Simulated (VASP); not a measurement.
Set up this calculation in VASP 6.6.1, as the native input.

```
Task                   : single point
Functional             : r2SCAN
Potentials or basis    : VASP PAW PBE potentials, release 64 (Sc_sv, H, O)
Cutoff                 : 520 eV
k mesh                 : 10 × 10 × 10
Occupations            : gaussian, width 0.01 eV
Spin                   : no spin polarisation
Dipole correction      : no
Further INCAR settings : ALGO = Normal; EDIFF = 1e-06; NBANDS = 20
```

ScHO2:

```
CELL_PARAMETERS angstrom
1.65543 0.95576 4.40384
-1.65543 0.95576 4.40384
0.00000 -1.91153 4.40384
ATOMIC_POSITIONS crystal
Sc 0.00000 0.00000 0.00000
H 0.50000 0.50000 0.50000
O 0.59147 0.59147 0.59147
O 0.40853 0.40853 0.40853
```

This cell differs from its parent crystal: epitaxial xy strain +3.4%.

These files were run (other wordings do the same):

POSCAR

```
ScHO2
1.0
    1.6554293309      0.9557625698      4.4038421139
   -1.6554293309      0.9557625698      4.4038421139
    0.0000000000     -1.9115251396      4.4038421139
Sc H O
1 1 2
Direct
    0.0000000000      0.0000000000      0.0000000000
    0.5000000000      0.5000000000      0.5000000000
    0.5914725840      0.5914725840      0.5914725840
    0.4085274160      0.4085274160      0.4085274160
```

INCAR.step1

```
SYSTEM = ScHO2
PREC     = Accurate       ! precision mode
ENCUT    = 520            ! plane-wave cutoff, eV
ISMEAR   = 0              ! smearing method
SIGMA    = 0.01           ! smearing width, eV
LREAL    = .FALSE.        ! projectors in reciprocal space
LASPH    = .TRUE.         ! aspherical terms in the spheres
NELM     = 60             ! most SCF steps
NBANDS   = 20             ! bands
GGA      = PE             ! functional
ALGO     = Normal         ! electronic algorithm
EDIFF    = 1E-4           ! SCF threshold, eV
LWAVE    = .TRUE.         ! write WAVECAR
LCHARG   = .FALSE.        ! write CHGCAR
```

INCAR.step2

```
SYSTEM = ScHO2
PREC     = Accurate       ! precision mode
ENCUT    = 520            ! plane-wave cutoff, eV
EDIFF    = 1E-6           ! SCF threshold, eV
ISMEAR   = 0              ! smearing method
SIGMA    = 0.01           ! smearing width, eV
LREAL    = .FALSE.        ! projectors in reciprocal space
LASPH    = .TRUE.         ! aspherical terms in the spheres
NELM     = 60             ! most SCF steps
ALGO     = Normal         ! electronic algorithm
ISIF     = 2              ! what is computed and relaxed
LWAVE    = .FALSE.        ! write WAVECAR
LCHARG   = .TRUE.         ! write CHGCAR
METAGGA  = R2SCAN         ! meta-GGA
LMIXTAU  = .TRUE.       
LELF     = .TRUE.         ! ELF
LVHAR    = .TRUE.       
NBANDS   = 20             ! bands
ISTART   = 1
```

KPOINTS

```
regular mesh
0
G
  10 10 10
  0 0 0
```

Potentials or basis: VASP PAW PBE potentials, release 64 (Sc_sv, H, O).

Command:

```console
$ cat potpaw_PBE.64/Sc_sv/POTCAR potpaw_PBE.64/H/POTCAR potpaw_PBE.64/O/POTCAR > POTCAR
$ cp INCAR.step1 INCAR
$ mpirun -np 1 vasp_std > vasp.out
$ cp INCAR.step2 INCAR
$ mpirun -np 1 vasp_std > vasp.out
```

It gave:

```
Pressure               : -4.7 GPa
Largest force          : 0.077 eV/Å
Band gap on the k mesh : 4.43 eV (least direct gap 4.71 eV)
```

Caveat: the cell differs from its parent crystal (epitaxial xy strain +3.4%); the stress differs along the axes, from -8 to 2 GPa; the PAW data sets were made with another functional, which shifts forces and pressure a little.

Run time: 7.3 min on 1 thread of AMD EPYC 9R45 96-Core Processor (Zen 5), on a shared host, peak memory 0.25 GiB.
